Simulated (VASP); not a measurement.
# MnO (Fm-3m) in VASP: further runs, part 2 of 3

VASP 6.6.1. The steps go on from the part before.

### Step 4. Relaxation of cell and atoms, revPBE, collinear spin, ferromagnetic start

The input, INCAR:

```
SYSTEM = MnO
ALGO = Normal
EDIFF = 1E-6
EDIFFG = -0.01
ENCUT = 600
GGA = RE
IBRION = 2
ISIF = 3
ISMEAR = -1
ISPIN = 2
LASPH = .True.
LCHARG = .False.
LMAXMIX = 4
LORBIT = 11
LREAL = .False.
LWAVE = .False.
MAGMOM = 4 0
NELM = 150
NSW = 60
PREC = Accurate
SIGMA = 0.05
```

The input, KPOINTS:

```
k-points
0
Gamma
  10 10 10
  0 0 0
```

The input, POSCAR:

```
MnO
1.0
    0.0000000000      2.2239077028      2.2239077028
    2.2239077028      0.0000000000      2.2239077028
    2.2239077028      2.2239077028      0.0000000000
Mn O
1 1
Direct
    0.0000000000      0.0000000000      0.0000000000
    0.5000000000      0.5000000000      0.5000000000
```

Potentials or basis: VASP PAW PBE potentials, release 64 (Mn_pv, O).

Command:

```sh
cat potpaw_PBE.64/Mn_pv/POTCAR potpaw_PBE.64/O/POTCAR > POTCAR
mpirun -np 1 vasp_std > vasp.out
```

OUTCAR:

```text
SYSTEM = MnO
   EDIFF = 1E-6
   EDIFFG = -0.01
   ENCUT = 600
   GGA = RE
   IBRION = 2
   ISIF = 3
   ISMEAR = -1
   ISPIN = 2
   LASPH = .True.
   LORBIT = 11
   LREAL = .False.
   NELM = 150
   NSW = 60
   PREC = Accurate

 ion  position               nearest neighbor table
   1  0.000  0.000  0.000-   2 2.22   2 2.22   2 2.22   2 2.22   2 2.22   2 2.22
   2  0.500  0.500  0.500-   1 2.22   1 2.22   1 2.22   1 2.22   1 2.22   1 2.22

  LATTYP: Found a face centered cubic cell.
 ALAT       =     4.4478154056

  Lattice vectors:

 A1 = (   0.0000000000,   2.2239077028,   2.2239077028)
 A2 = (   2.2239077028,   0.0000000000,   2.2239077028)
 A3 = (   2.2239077028,   2.2239077028,   0.0000000000)

Analysis of symmetry for initial positions (statically):
=====================================================================
 Subroutine PRICEL returns:
 Original cell was already a primitive cell.

 Routine SETGRP: Setting up the symmetry group for a
 face centered cubic supercell.

 Subroutine GETGRP returns: Found 48 space group operations
 (whereof 48 operations were pure point group operations)
 out of a pool of 48 trial point group operations.

The static configuration has the point symmetry O_h .

Analysis of symmetry for dynamics (positions and initial velocities):
=====================================================================
 Subroutine PRICEL returns:
 Original cell was already a primitive cell.

 Routine SETGRP: Setting up the symmetry group for a
 face centered cubic supercell.

 Subroutine GETGRP returns: Found 48 space group operations
 (whereof 48 operations were pure point group operations)
 out of a pool of 48 trial point group operations.

The dynamic configuration has the point symmetry O_h .

Analysis of structural, dynamic, and magnetic symmetry:
=====================================================================
 Subroutine PRICEL returns:
 Original cell was already a primitive cell.

 Routine SETGRP: Setting up the symmetry group for a
 face centered cubic supercell.

 Subroutine GETGRP returns: Found 48 space group operations
 (whereof 48 operations were pure point group operations)
 out of a pool of 48 trial point group operations.

The overall configuration has the point symmetry O_h .

 Subroutine INISYM returns: Found 48 space group operations
 (whereof 48 operations are pure point group operations),
 and found     1 'primitive' translations

----------------------------------------------------------------------------------------

                                     Primitive cell

  volume of cell :      21.9979

  direct lattice vectors                    reciprocal lattice vectors
     0.000000000  2.223907703  2.223907703    -0.224829474  0.224829474  0.224829474
     2.223907703  0.000000000  2.223907703     0.224829474 -0.224829474  0.224829474
     2.223907703  2.223907703  0.000000000     0.224829474  0.224829474 -0.224829474

  length of vectors
     3.145080435  3.145080435  3.145080435     0.389416073  0.389416073  0.389416073

  position of ions in fractional coordinates (direct lattice)
     0.000000000  0.000000000  0.000000000
     0.500000000  0.500000000  0.500000000

  ion indices of the primitive-cell ions
   primitive index   ion index
                 1           1
                 2           2

----------------------------------------------------------------------------------------

 KPOINTS: k-points

Automatic generation of k-mesh.
 Grid dimensions read from file:
 generate k-points for:   10   10   10
[... 72 lines left out ...]
   POTIM  = 0.5000    time-step for ionic-motion
   TEBEG  =    0.0;   TEEND  =   0.0 temperature during run
   PSTRESS=    0.0 pullay stress
   NELECT =      19.0000    total number of electrons
   NUPDOWN=      -1.0000    fix difference up-down
   EMIN   =  10.00;   EMAX   =-10.00  energy-range for DOS
   EFERMI =   0.00;   METHOD = LEGACY
   ISMEAR =    -1;   SIGMA  =   0.05  broadening in eV -4-tet -1-fermi 0-gaus
   EFERMI_NEDOS =   21; number of points for ismear=-14 and -15
   IALGO  =     38    algorithm
   IMIX   =      4    mixing-type and parameters
     AMIX     =   0.40;   BMIX     =  1.00
     AMIX_MAG =   1.60;   BMIX_MAG =  1.00
  volume/ion in A,a.u.               =      11.00        74.22
  Fermi-wavevector in a.u.,A,eV,Ry     =   1.559071  2.946217 33.071721  2.430703
  Thomas-Fermi vector in A             =   2.662483
   LORBIT       =     11    0 simple, 1 ext, 2 COOP (PROOUT), +10 PAW based schemes
   GGA     = RE    functional components
   LHFCALC =     F    Hartree Fock is set to
   AEXX    =    0.0000 exact exchange contribution
   IVDW    =     0    specifies the selected vdW correction
   LEPSILON=     F    determine dielectric tensor
   LRPA    =     F    only Hartree local field effects (RPA)
 conjugate gradient relaxation of ions
 spin polarized calculation
  energy-cutoff  :      600.00
  volume of cell :       22.00
 maximum number of plane-waves:       754
 NGX is ok and might be reduce to    28
   NGX = 13   NGY = 13   NGZ = 13

--------------------------------------- Ionic step        1  -------------------------------------------

 number of electron      18.9999997 magnetization       4.8128043

 Free energy of the ion-electron system (eV)
  ---------------------------------------------------
  ext. energy  EPLUGINS =         0.00000000
  ---------------------------------------------------
  free energy    TOTEN  =       -15.80348834 eV

  energy without entropy =      -15.79702596  energy(sigma->0) =      -15.80025715

------------------------ aborting loop because EDIFF is reached ----------------------------------------

  FORCE on cell =-STRESS in cart. coord.  units (eV):
  Direction    XX          YY          ZZ          XY          YZ          ZX
  --------------------------------------------------------------------------------------
  -------------------------------------------------------------------------------------
  Total        0.5697800      0.5697800      0.5697800      0.0000000     -0.0000000     -0.0000000
  in kB       41.4989864     41.4989864     41.4989864      0.0000000     -0.0000000     -0.0000000
  external PRESSURE =      41.4989864 kB  Pullay stress =       0.0000000 kB
[... 59 lines left out ...]
--------------------------------------- Ionic step        3  -------------------------------------------

 number of electron      18.9999993 magnetization       4.8907633

 Free energy of the ion-electron system (eV)
  ---------------------------------------------------
  ext. energy  EPLUGINS =         0.00000000
  ---------------------------------------------------
  free energy    TOTEN  =       -15.81387854 eV

  energy without entropy =      -15.80812801  energy(sigma->0) =      -15.81100327

 E-fermi :   7.1605     XC(G=0): -11.4737

 val. band max:        7.1399499368   @ k =   0.3000   0.3000   0.0000
 cond. band min:       7.1632532621   @ k =  -0.4000   0.5000   0.1000
 fundamental gap:      0.0233033253
 Fermi energy:         7.1604735682

 spin component 1

 k-point     1 :       0.0000    0.0000    0.0000
  band No.  band energies     occupation
      1     -43.2946      1.00000
      2     -43.2946      1.00000
      3     -43.2946      1.00000
      4     -12.7920      1.00000
      5       3.6515      1.00000
      6       3.6515      1.00000
      7       3.6515      1.00000
      8       3.9583      1.00000
      9       3.9583      1.00000
     10       3.9583      1.00000
     11       4.4551      1.00000
     12       4.4551      1.00000
     13       6.5166      1.00000
     14      21.0432      0.00000
[... 403 lines left out ...]
      4     -12.0319      1.00000
      5       0.3296      1.00000
      6       2.1467      1.00000
      7       2.4145      1.00000
      8       3.5508      1.00000
      9       4.8712      1.00000
     10       5.1084      1.00000
     11       5.2908      1.00000
     12       5.6189      1.00000
     13      11.7721      0.00000
     14      15.7567      0.00000
     15      17.1945      0.00000

 [... further k-points ...]

 spin component 2

 k-point     1 :       0.0000    0.0000    0.0000
  band No.  band energies     occupation
      1     -38.4933      1.00000
      2     -38.4933      1.00000
      3     -38.4933      1.00000
      4     -12.3507      1.00000
      5       4.0335      1.00000
      6       4.0335      1.00000
      7       4.0335      1.00000
      8       7.9707      0.00000
      9       8.1464      0.00000
     10       8.1464      0.00000
     11       8.1464      0.00000
     12       8.7063      0.00000
     13       8.7063      0.00000
     14      21.8052      0.00000
[... 444 lines left out ...]
  FREE ENERGIE OF THE ION-ELECTRON SYSTEM (eV)
  ---------------------------------------------------
  free  energy   TOTEN  =       -15.8138785401 eV

  energy  without entropy=      -15.8081280066  energy(sigma->0) =      -15.81100327

 reached required accuracy - stopping structural energy minimisation

 total charge

# of ion       s       p       d       tot
------------------------------------------
    1        0.194   6.163   4.949  11.307
    2        1.560   3.413   0.000   4.973
--------------------------------------------------
tot          1.755   9.576   4.949  16.280

 magnetization (x)

# of ion       s       p       d       tot
------------------------------------------
    1        0.035   0.026   4.369   4.431
    2        0.029   0.174   0.000   0.203
--------------------------------------------------
tot          0.063   0.200   4.369   4.633
```

OSZICAR:

```text
N       E                     dE             d eps       ncg     rms          rms(c)
DAV:   1     0.172427608874E+03    0.17243E+03   -0.12114E+04  2828   0.164E+03
DAV:   2    -0.959526843957E+01   -0.18202E+03   -0.17171E+03  3093   0.411E+02
[... 27 lines left out ...]
DAV:   1    -0.158166774877E+02   -0.28734E-02   -0.49026E-02  2820   0.325E+00    0.542E-01
DAV:   2    -0.158137725921E+02    0.29049E-02   -0.67065E-03  2827   0.118E+00    0.445E-01
DAV:   3    -0.158139086236E+02   -0.13603E-03   -0.77126E-04  2855   0.313E-01    0.139E-01
DAV:   4    -0.158138897902E+02    0.18833E-04   -0.23676E-05  2862   0.494E-02    0.710E-02
DAV:   5    -0.158138786895E+02    0.11101E-04   -0.20246E-05  2897   0.524E-02    0.205E-02
DAV:   6    -0.158138785401E+02    0.14942E-06   -0.46648E-06  2897   0.258E-02
   3 F= -.15813879E+02 E0= -.15811003E+02  d E =-.103902E-01  mag=     4.8909
```

It took 96 s on 1 thread of Intel Xeon 6975P-C, shared host; peak memory 0.2 GiB.

What came out:

| Property | Result |
| --- | --- |
| Free energy | -15.8139 eV |
| Relaxed volume | 11.42 Å³/atom |
| Relaxed cell | a = 3.185 Å, b = 3.185 Å, c = 3.185 Å, α = 60.00°, β = 60.00°, γ = 60.00° |
| Space group after relaxing (to 0.05 Å) | Fm-3m (No. 225) |
| Energy gained by relaxing | 5.2 meV/atom |
| Ionic steps | 3 |
| Pressure after relaxing | 0.0 GPa |
| Net moment | 4.89 μB per cell |
| Site moments | Mn +4.43; O +0.20 μB |
| Valence electrons inside the program's atomic spheres | Mn 11.31; O 4.97 |

The path:
| step | energy change (eV) | largest force (eV/Å) | pressure (GPa) | volume (Å³) |
| --- | --- | --- | --- | --- |
| 1 | 0.0000 | 0.0000 | 4.15 | 22.00 |
| 2 | -0.0103 | 0.0000 | -0.32 | 22.92 |
| 3 | -0.0104 | 0.0000 | -0.01 | 22.84 |

Final structure:
```yaml
crystal:
  lattice:
    - [0.00000, 2.25196, 2.25196]
    - [2.25196, 0.00000, 2.25196]
    - [2.25196, 2.25196, 0.00000]
  atoms:
    - { symbol: Mn, position: [0.00000, 0.00000, 0.00000] }
    - { symbol: O, position: [0.50000, 0.50000, 0.50000] }
```

Levels at points of the mesh, in eV from the Fermi level:
Spin up:
| k point | band 9 | band 10 | band 11 | band 12 | band 13 | band 14 | band 15 |
| --- | --- | --- | --- | --- | --- | --- | --- |
| (0.00, 0.00, 0.00) | -3.20 | -3.20 | -2.71 | -2.71 | -0.64 | 13.88 | 16.05 |
| (0.50, 0.00, 0.00) | -2.38 | -1.94 | 0.10 | 0.10 | 3.44 | 7.48 | 11.68 |
| (0.50, 0.50, 0.00) | -2.31 | -2.13 | -2.13 | -2.03 | 4.81 | 7.68 | 10.21 |
Spin down:
```csv
k point,band 4,band 5,band 6,band 7,band 8,band 9,band 10,band 11
"(0.00, 0.00, 0.00)",-19.51,-3.13,-3.13,-3.13,0.81,0.99,0.99,0.99
"(0.50, 0.00, 0.00)",-18.65,-6.95,-4.51,-4.51,2.08,2.13,2.13,3.66
"(0.50, 0.50, 0.00)",-18.66,-6.06,-4.06,-4.06,-0.49,2.09,2.23,2.53
```

Caveat: the PAW data sets were made with another functional, which shifts forces and pressure a little; a cell with one magnetic atom can't hold antiferromagnetic order, which such compounds often take; semilocal functionals often make such compounds metallic where correlation or magnetic order opens a gap, which also shifts bond lengths.

(Part 2 of 3 ends here.)
